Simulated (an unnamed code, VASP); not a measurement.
MgO in VASP and in the unnamed code

The input INCAR:

```
SYSTEM = MgO
PREC     = Accurate       ! precision mode
ENCUT    = 520            ! plane-wave cutoff, eV
EDIFF    = 1E-6           ! SCF threshold, eV
ISMEAR   = 0              ! smearing method
SIGMA    = 0.05           ! smearing width, eV
LREAL    = .False.        ! projectors in reciprocal space
LASPH    = .True.         ! aspherical terms in the spheres
NELM     = 80             ! most SCF steps
ALGO     = Normal         ! electronic algorithm
ISIF     = 2              ! what is computed and relaxed
LWAVE    = .False.        ! write WAVECAR
LCHARG   = .False.        ! write CHGCAR
GGA      = CA             ! functional
NBANDS   = 36             ! bands
```

Contents of KPOINTS:

```
Automatic mesh
0
Gamma
  9 9 2
  0 0 0
```

The input POSCAR:

```
MgO
1.0
    2.0806186598     -2.0806186598      0.0000000000
    2.0806186598      0.0000000000     -2.0806186598
   10.4592100578      9.9390553928      9.4189007279
Mg O
6 6
Direct
    1.0000000000     -0.0785016248      0.3140064992
    0.3333333333      0.2897213195      0.1744480551
    0.6666666667      0.5532754308      0.4535649433
    1.0000000000      0.8168295421      0.7326818316
    0.3333333333      0.1850524865      0.5931233875
    0.6666666667      0.6579442639      0.0348896110
    0.6666666667      0.6056098474      0.2442272772
    0.0000000000     -0.0261672083      0.1046688331
    0.3333333333      0.2373869030      0.3837857213
    0.6666666667      0.5009410143      0.6629026095
    1.0000000000      0.8691639586      0.5233441654
    0.3333333333      0.1327180699      0.8024610536
```

Input for the unnamed code:

```yaml
crystal:
  lattice:
    - [2.0806186598, -2.0806186598, 0.0]
    - [2.0806186598, 0.0, -2.0806186598]
    - [10.4592100578, 9.9390553928, 9.4189007279]
  atoms:
    - { symbol: Mg, position: [1.0, -0.0785016248, 0.3140064992] }
    - { symbol: Mg, position: [0.3333333333, 0.2897213195, 0.1744480551] }
    - { symbol: Mg, position: [0.6666666667, 0.5532754308, 0.4535649433] }
    - { symbol: Mg, position: [1.0, 0.8168295421, 0.7326818316] }
    - { symbol: Mg, position: [0.3333333333, 0.1850524865, 0.5931233875] }
    - { symbol: Mg, position: [0.6666666667, 0.6579442639, 0.034889611] }
    - { symbol: O, position: [0.6666666667, 0.6056098474, 0.2442272772] }
    - { symbol: O, position: [0.0, -0.0261672083, 0.1046688331] }
    - { symbol: O, position: [0.3333333333, 0.237386903, 0.3837857213] }
    - { symbol: O, position: [0.6666666667, 0.5009410143, 0.6629026095] }
    - { symbol: O, position: [1.0, 0.8691639586, 0.5233441654] }
    - { symbol: O, position: [0.3333333333, 0.1327180699, 0.8024610536] }
basis:
  ecutwfc: 520.0
kpoints:
  mp_grid: { grid: [9, 9, 2] }
hamiltonian:
  xc: lda
  pseudopotentials: { kind: paw, paw: { folder: soft_1 } }
scf:
  occupations: { method: gaussian, width: 0.05 }
output:
  forces: true
  stress: true
  eigenvalues: true
```

Alike in both runs: task single point; functional LDA; k mesh 9 × 9 × 2; occupations gaussian, width 0.05 eV; no spin polarisation.

|  | VASP | unnamed code |
| --- | --- | --- |
| version | VASP 6.6.1 | unnamed code |
| potentials or method | VASP PAW LDA potentials, release 64 (Mg, O) | scalar-relativistic, plane waves, PAW |
| plane-wave cutoff (eV) | 520 | 520 |
| valence electrons in the cell | 48 | 96 |

The unnamed code gave:

- gap on the k mesh at the Fermi level (eV): none
- pressure (GPa): -0.4
- traceless stress, the component that is largest in VASP (GPa): -0.78
- rms of the force components (eV/Å): 0.422

Problem. What did VASP give for the same quantities?

Solution. gap on the k mesh at the Fermi level (eV): none; pressure (GPa): -1.8; traceless stress, the component that is largest in VASP (GPa): -0.77; rms of the force components (eV/Å): 0.418.

The unnamed code warns that its potentials were made for another functional, while VASP's fit it. LDA's correlation is that of Perdew and Zunger in VASP and of Perdew and Wang (1992) in the unnamed code. Atom by atom the forces differ by 0.010 eV/Å (rms over components). A gap of «none» marks a metal or a gap that the smearing closes. VASP's potentials hold 48 valence electrons a cell and the unnamed code's 96, so a difference there can come from the potentials and not from the codes.

Time and hardware:

|  | VASP | unnamed code |
| --- | --- | --- |
| wall time | not given | 97 s |
| run on | 1 core | 2 threads |
| processor | Intel Xeon Platinum 8124M (Skylake/Cascade Lake) | Arm Neoverse N1 |
| launch command | `mpirun -np 1 vasp_std > vasp.out` | `dft run input.yaml --threads 2 --pin off --max-ram 4096MiB --backend cpu --events-out ev --progress --plain --runs-dir out` |

Each time is that of a single run on a shared host, so it is rough. A time includes anything else that the run computed. The unnamed code was a development build. These times show the scale of the cost.
